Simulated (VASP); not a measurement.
# PbO (P4/nmm) in VASP: a series of runs

The runs below take PbO through single point, with PBE+D3(BJ).

All numbers are computed with VASP 6.6.1; they aren't measurements. Logs are shortened: lines on timing, memory, paths and dates and some standing lists are left out, and cuts for length are marked.

### Step 1. The cell of the first run

The structure is tetragonal, space group P4/nmm (No. 129). The conventional cell has a = 3.990 Å, b = 3.990 Å, c = 5.010 Å, α = 90.00°, β = 90.00°, γ = 90.00°. Within 3.1 Å of Pb (site symmetry 4mm) lie 4 O at 2.33 Å. O (site symmetry -4m2) has 4 Pb at 2.33 Å and 4 O at 2.82 Å within 3.1 Å.

### Step 2. Single point, PBE+D3(BJ)

File INCAR:

```
SYSTEM = PbO
PREC = Accurate
ENCUT = 600
EDIFF = 1E-6
ISMEAR = 0
SIGMA = 0.02
LREAL = .False.
LASPH = .True.
NELM = 120
ALGO = Normal
ISIF = 2
LWAVE = .False.
LCHARG = .False.
GGA = PE
IVDW = 12
NBANDS = 28
GGA_COMPAT = .False.
```

File KPOINTS:

```
Automatic mesh
0
Gamma
  8 8 6
  0 0 0
```

File POSCAR:

```
PbO
1.0
    3.9900000000      0.0000000000      0.0000000000
    0.0000000000      3.9900000000      0.0000000000
    0.0000000000      0.0000000000      5.0100000000
Pb O
2 2
Direct
    0.0000000000      0.5000000000      0.2400381659
    0.5000000000      0.0000000000      0.7599618341
    0.0000000000      0.0000000000      0.0000000000
    0.5000000000      0.5000000000      0.0000000000
```

Potentials or basis: VASP PAW PBE potentials, release 64 (Pb_d, O).

The run is started by

```sh
cat potpaw_PBE.64/Pb_d/POTCAR potpaw_PBE.64/O/POTCAR > POTCAR
mpirun -np 1 vasp_std > vasp.out
```

OUTCAR:

```text
SYSTEM = PbO
   PREC = Accurate
   ENCUT = 600
   EDIFF = 1E-6
   ISMEAR = 0
   LREAL = .False.
   LASPH = .True.
   NELM = 120
   ISIF = 2
   GGA = PE
   IVDW = 12
 IVDW          = 12

 ion  position               nearest neighbor table
   1  0.000  0.500  0.240-   3 2.33   4 2.33   3 2.33   4 2.33   2 3.71   2 3.71   2 3.71   2 3.71
                             2 3.84   2 3.84   2 3.84   2 3.84
   2  0.500  0.000  0.760-   3 2.33   4 2.33   4 2.33   3 2.33   1 3.71   1 3.71   1 3.71   1 3.71
                             1 3.84   1 3.84   1 3.84   1 3.84
   3  0.000  0.000  0.000-   1 2.33   2 2.33   1 2.33   2 2.33
   4  0.500  0.500  0.000-   1 2.33   2 2.33   2 2.33   1 2.33

  LATTYP: Found a simple tetragonal cell.
 ALAT       =     3.9900000000
 C/A-ratio  =     1.2556390977

  Lattice vectors:

 A1 = (   3.9900000000,   0.0000000000,   0.0000000000)
 A2 = (   0.0000000000,   3.9900000000,   0.0000000000)
 A3 = (   0.0000000000,   0.0000000000,   5.0100000000)

Analysis of symmetry for initial positions (statically):
=====================================================================
 Subroutine PRICEL returns:
 Original cell was already a primitive cell.

 Routine SETGRP: Setting up the symmetry group for a
 simple tetragonal supercell.

 Subroutine GETGRP returns: Found 16 space group operations
 (whereof  8 operations were pure point group operations)
 out of a pool of 16 trial point group operations.

The static configuration has the point symmetry D_2d.
 The point group associated with its full space group is D_4h.

Analysis of symmetry for dynamics (positions and initial velocities):
=====================================================================
 Subroutine PRICEL returns:
 Original cell was already a primitive cell.

 Routine SETGRP: Setting up the symmetry group for a
 simple tetragonal supercell.

 Subroutine GETGRP returns: Found 16 space group operations
 (whereof  8 operations were pure point group operations)
 out of a pool of 16 trial point group operations.

The dynamic configuration has the point symmetry D_2d.
 The point group associated with its full space group is D_4h.

 Subroutine INISYM returns: Found 16 space group operations
 (whereof  8 operations are pure point group operations),
 and found     1 'primitive' translations

----------------------------------------------------------------------------------------

                                     Primitive cell

  volume of cell :      79.7597

  direct lattice vectors                    reciprocal lattice vectors
     3.990000000  0.000000000  0.000000000     0.250626566  0.000000000  0.000000000
     0.000000000  3.990000000  0.000000000     0.000000000  0.250626566  0.000000000
     0.000000000  0.000000000  5.010000000     0.000000000  0.000000000  0.199600798

  length of vectors
     3.990000000  3.990000000  5.010000000     0.250626566  0.250626566  0.199600798

  position of ions in fractional coordinates (direct lattice)
     0.000000000  0.500000000  0.240038166
     0.500000000  0.000000000  0.759961834
     0.000000000  0.000000000  0.000000000
     0.500000000  0.500000000  0.000000000

  ion indices of the primitive-cell ions
   primitive index   ion index
                 1           1
                 2           2
                 3           3
                 4           4

----------------------------------------------------------------------------------------

 KPOINTS: Automatic mesh

Automatic generation of k-mesh.
 Grid dimensions read from file:
 generate k-points for:    8    8    6

 Generating k-lattice:

  Cartesian coordinates                     Fractional coordinates (reciprocal lattice)
     0.031328321  0.000000000  0.000000000     0.125000000  0.000000000  0.000000000
     0.000000000  0.031328321  0.000000000     0.000000000  0.125000000  0.000000000
     0.000000000  0.000000000  0.033266800     0.000000000  0.000000000  0.166666667

  Length of vectors
     0.031328321  0.031328321  0.033266800

  Shift w.r.t. Gamma in fractional coordinates (k-lattice)
     0.000000000  0.000000000  0.000000000

 Subroutine IBZKPT returns following result:
 ===========================================

 Found     60 irreducible k-points:

 Following reciprocal coordinates:
            Coordinates               Weight
  0.000000  0.000000  0.000000      1.000000
  0.125000  0.000000  0.000000      4.000000
  0.250000  0.000000  0.000000      4.000000
  0.375000  0.000000  0.000000      4.000000
  0.500000  0.000000  0.000000      2.000000
  0.125000  0.125000  0.000000      4.000000
[... 16 lines left out ...]
  0.375000  0.125000  0.166667     16.000000
  0.500000  0.125000  0.166667      8.000000
 [... further k-points ...]
   k-points           NKPTS =     60   k-points in BZ     NKDIM =     60   number of bands    NBANDS=     28
   number of dos      NEDOS =    301   number of ions     NIONS =      4
   total plane-waves  NPLWV =  40960
   dimension x,y,z NGX =    32 NGY =   32 NGZ =   40
   dimension x,y,z NGXF=    64 NGYF=   64 NGZF=   80
   ions per type =               2   2
   NGX,Y,Z   is equivalent  to a cutoff of  13.33, 13.33, 13.27 a.u.
   NGXF,Y,Z  is equivalent  to a cutoff of  26.67, 26.67, 26.55 a.u.
 SYSTEM =  PbO
   PREC   = accura    normal or accurate (medium, high low for compatibility)
   ISTART =      0    job   : 0-new  1-cont  2-samecut
   ICHARG =      2    charge: 1-file 2-atom 10-const
   ISPIN  =      1    spin polarized calculation?
   LNONCOLLINEAR =      F non collinear calculations
   LSORBIT =      F    spin-orbit coupling
   LASPH  =      T    aspherical Exc in radial PAW
   ENCUT  =  600.0 eV  44.10 Ry    6.64 a.u.   7.97  7.97 10.01*2*pi/ulx,y,z
   NELM   =    120;   NELMIN=  2; NELMDL= -5     # of ELM steps
   EDIFF  = 0.1E-05   stopping-criterion for ELM
   LREAL  =      F    real-space projection
   EDIFFG = 0.1E-04   stopping-criterion for IOM
   NSW    =      0    number of steps for IOM
   IBRION =     -1    ionic relax: 0-MD 1-quasi-New 2-CG
   NFREE  =      0    steps in history (QN), initial steepest desc. (CG)
   ISIF   =      2    stress and relaxation
   ISYM   =      2    0-nonsym 1-usesym 2-fastsym
   POTIM  = 0.5000    time-step for ionic-motion
   TEBEG  =    0.0;   TEEND  =   0.0 temperature during run
   PSTRESS=    0.0 pullay stress
   NELECT =      40.0000    total number of electrons
   NUPDOWN=      -1.0000    fix difference up-down
   EMIN   =  10.00;   EMAX   =-10.00  energy-range for DOS
   EFERMI =   0.00;   METHOD = LEGACY
   ISMEAR =     0;   SIGMA  =   0.02  broadening in eV -4-tet -1-fermi 0-gaus
   EFERMI_NEDOS =   21; number of points for ismear=-14 and -15
   IALGO  =     38    algorithm
   IMIX   =      4    mixing-type and parameters
     AMIX     =   0.40;   BMIX     =  1.00
     AMIX_MAG =   1.60;   BMIX_MAG =  1.00
  volume/ion in A,a.u.               =      19.94       134.56
  Fermi-wavevector in a.u.,A,eV,Ry     =   1.300670  2.457909 23.017539  1.691741
  Thomas-Fermi vector in A             =   2.431853
   LORBIT       =      0    0 simple, 1 ext, 2 COOP (PROOUT), +10 PAW based schemes
   GGA     = PE    functional components
   LHFCALC =     F    Hartree Fock is set to
   AEXX    =    0.0000 exact exchange contribution
   IVDW    =    12    specifies the selected vdW correction
   LEPSILON=     F    determine dielectric tensor
   LRPA    =     F    only Hartree local field effects (RPA)
 non-spin polarized calculation
 Gauss-broadening in eV      SIGMA  =   0.02
  energy-cutoff  :      600.00
  volume of cell :       79.76
 maximum number of plane-waves:      2684
 NGX is ok and might be reduce to    32

 number of electron      40.0000002 magnetization

 Free energy of the ion-electron system (eV)
  ---------------------------------------------------
  ext. energy  EPLUGINS =         0.00000000
  ---------------------------------------------------
  free energy    TOTEN  =       -21.44179966 eV

  energy without entropy =      -21.44179966  energy(sigma->0) =      -21.44179966

 E-fermi :   5.2386     XC(G=0):  -9.8282

 val. band max:        5.0747544297   @ k =   0.1250   0.0000   0.0000
 cond. band min:       6.2319400761   @ k =   0.5000   0.5000   0.0000
 fundamental gap:      1.1571856464
 Fermi energy:         5.2386059334

 k-point     1 :       0.0000    0.0000    0.0000
  band No.  band energies     occupation
      1     -13.1787      2.00000
      2     -12.6717      2.00000
      3     -10.9321      2.00000
      4     -10.9321      2.00000
      5     -10.8751      2.00000
      6     -10.8554      2.00000
[... 20 lines left out ...]
     27      12.5446      0.00000
     28      13.1162      0.00000

 k-point     2 :       0.1250    0.0000    0.0000
  band No.  band energies     occupation
      1     -13.1466      2.00000
      2     -12.6820      2.00000
      3     -10.9244      2.00000
      4     -10.9240      2.00000
      5     -10.8642      2.00000
      6     -10.8466      2.00000
[... 20 lines left out ...]
     27      12.7582      0.00000
     28      14.0979      0.00000

 k-point     3 :       0.2500    0.0000    0.0000
  band No.  band energies     occupation
      1     -13.0634      2.00000
      2     -12.7153      2.00000
      3     -10.9031      2.00000
      4     -10.9010      2.00000
      5     -10.8324      2.00000
      6     -10.8247      2.00000
[... 20 lines left out ...]
     27      13.0200      0.00000
     28      15.9113      0.00000

 k-point     4 :       0.3750    0.0000    0.0000
  band No.  band energies     occupation
      1     -12.9585      2.00000
      2     -12.7746      2.00000
      3     -10.8727      2.00000
      4     -10.8700      2.00000
      5     -10.8203      2.00000
      6     -10.8143      2.00000
[... 20 lines left out ...]
     27      13.4588      0.00000
     28      15.3680      0.00000

 k-point     5 :       0.5000    0.0000    0.0000
  band No.  band energies     occupation
      1     -12.8578      2.00000
      2     -12.8578      2.00000
      3     -10.8404      2.00000
      4     -10.8404      2.00000
      5     -10.8400      2.00000
      6     -10.8400      2.00000
[... 20 lines left out ...]
     27      14.2217      0.00000
     28      14.2217      0.00000

 k-point     6 :       0.1250    0.1250    0.0000
  band No.  band energies     occupation
      1     -13.1169      2.00000
      2     -12.6914      2.00000
      3     -10.9295      2.00000
      4     -10.9019      2.00000
      5     -10.8543      2.00000
      6     -10.8401      2.00000
[... 463 lines left out ...]
      5     -10.8461      2.00000
      6     -10.8460      2.00000
[... 20 lines left out ...]
     27      13.3971      0.00000
     28      14.6100      0.00000

 k-point    22 :       0.2500    0.1250    0.1667
  band No.  band energies     occupation
      1     -13.0397      2.00000
      2     -12.7211      2.00000
      3     -10.9049      2.00000
      4     -10.8760      2.00000
      5     -10.8263      2.00000
      6     -10.8197      2.00000
[... 20 lines left out ...]
     27      13.9519      0.00000
     28      15.4307      0.00000

 k-point    23 :       0.3750    0.1250    0.1667
  band No.  band energies     occupation
      1     -12.9467      2.00000
      2     -12.7781      2.00000
      3     -10.8822      2.00000
      4     -10.8551      2.00000
      5     -10.8254      2.00000
      6     -10.8054      2.00000
[... 20 lines left out ...]
     27      14.2229      0.00000
     28      14.8196      0.00000

 k-point    24 :       0.5000    0.1250    0.1667
  band No.  band energies     occupation
      1     -12.8556      2.00000
      2     -12.8556      2.00000
      3     -10.8595      2.00000
      4     -10.8595      2.00000
      5     -10.8204      2.00000
      6     -10.8204      2.00000
[... 20 lines left out ...]
     27      14.5012      0.00000
     28      14.5012      0.00000

 [... further k-points ...]

------------------------ aborting loop because EDIFF is reached ----------------------------------------

 Edisp (eV)   -0.95200

 E8    (eV) :    -0.4363

  FORCE on cell =-STRESS in cart. coord.  units (eV):
  Direction    XX          YY          ZZ          XY          YZ          ZX
  --------------------------------------------------------------------------------------
  -------------------------------------------------------------------------------------
  Total       0.74261     0.74261     0.15914     0.00000     0.00000     0.00000
  in kB      14.91721    14.91721     3.19683     0.00000     0.00000     0.00000
  external pressure =       11.01 kB  Pullay stress =        0.00 kB

 VOLUME and BASIS-vectors are now :
 -----------------------------------------------------------------------------
  energy-cutoff  :      600.00
  volume of cell :       79.76
      direct lattice vectors                 reciprocal lattice vectors
     3.990000000  0.000000000  0.000000000     0.250626566  0.000000000  0.000000000
     0.000000000  3.990000000  0.000000000     0.000000000  0.250626566  0.000000000
     0.000000000  0.000000000  5.010000000     0.000000000  0.000000000  0.199600798

 POSITION                                       TOTAL-FORCE (eV/Angst)
 -----------------------------------------------------------------------------------
      0.00000      1.99500      1.20259        -0.000000      0.000000      0.037237
      1.99500      0.00000      3.80741         0.000000      0.000000     -0.037237
      0.00000      0.00000      0.00000         0.000000      0.000000      0.000000
      1.99500      1.99500      0.00000        -0.000000     -0.000000      0.000000
 -----------------------------------------------------------------------------------
    total drift:                                0.000000     -0.000000      0.000000

  FREE ENERGIE OF THE ION-ELECTRON SYSTEM (eV)
  ---------------------------------------------------
  free  energy   TOTEN  =       -22.3938046498 eV

  energy  without entropy=      -22.3938046498  energy(sigma->0) =      -22.39380465
```

Wall time 92 s (1 thread of Intel Xeon 8481C, shared host); peak memory 0.29 GiB.

What came out:

```yaml
Free_energy: -22.3938 eV
Pressure: 1.1 GPa
Largest_force: 0.037 eV/Å
Band_gap_on_the_k_mesh: 1.16 eV (least direct gap 2.11 eV)
Dispersion_energy_per_atom: -0.238 eV
```

Forces on the atoms (eV/Å):
```
Pb   0.000  0.000  0.037
Pb   0.000  0.000 -0.037
O    0.000  0.000  0.000
O    0.000  0.000  0.000
```

Stress tensor (GPa, compression positive):
```
1.49 0.00 0.00
0.00 1.49 0.00
0.00 0.00 0.32
```

Caveat: spin-orbit coupling is left out, which moves the levels of the heavy elements.

### Step 3. Single point, PBE+D3(BJ)

File INCAR:

```
PREC = Accurate
ENCUT = 600
EDIFF = 1E-6
ISMEAR = 0
SIGMA = 0.02
LREAL = False
LASPH = True
NELM = 120
ALGO = Normal
ISIF = 2
LWAVE = False
LCHARG = True
GGA = PE
IVDW = 12
LELF = True
LVHAR = True
NBANDS = 28
GGA_COMPAT = False
```

File KPOINTS:

```
regular mesh
0
Gamma
  8 8 6
```

POSCAR is that of step 2.

Potentials or basis: VASP PAW PBE potentials, release 64 (Pb_d, O).

The run is started by

```sh
cat potpaw_PBE.64/Pb_d/POTCAR potpaw_PBE.64/O/POTCAR > POTCAR
mpirun -np 1 vasp_std > vasp.out
```

Wall time 88 s (1 thread of Intel Xeon 8481C, shared host); peak memory 0.29 GiB.

Results (log left out):

- Free energy: -22.3938 eV
- Pressure: 1.1 GPa
- Largest force: 0.037 eV/Å
- Band gap on the k mesh: 1.16 eV (least direct gap 2.11 eV)
- Dispersion energy per atom: -0.238 eV

Forces on the atoms (eV/Å):
```
Pb   0.000  0.000  0.037
Pb   0.000  0.000 -0.037
O    0.000  0.000  0.000
O    0.000  0.000  0.000
```

Stress tensor (GPa, compression positive):
```
1.49 0.00 0.00
0.00 1.49 0.00
0.00 0.00 0.32
```

Levels at points of the mesh, in eV from the valence-band top:
| k point | band 18 | band 19 | band 20 | band 21 | band 22 | band 23 |
| --- | --- | --- | --- | --- | --- | --- |
| (0.00, 0.00, 0.00) | -1.56 | -1.56 | 0.00 | 2.42 | 5.55 | 5.55 |
| (0.50, 0.00, 0.00) | -2.90 | -1.64 | -1.64 | 3.39 | 3.39 | 6.62 |
| (0.50, 0.50, 0.00) | -1.66 | -0.95 | -0.95 | 1.16 | 1.16 | 5.26 |
| (0.00, 0.00, 0.50) | -1.59 | -1.59 | -0.93 | 2.04 | 3.94 | 3.94 |
| (0.50, 0.00, 0.50) | -2.86 | -0.97 | -0.97 | 3.08 | 3.08 | 6.25 |
| (0.50, 0.50, 0.50) | -2.25 | -0.96 | -0.96 | 3.42 | 3.42 | 4.77 |

Caveat: spin-orbit coupling is left out, which moves the levels of the heavy elements. A k mesh can miss the band edges.
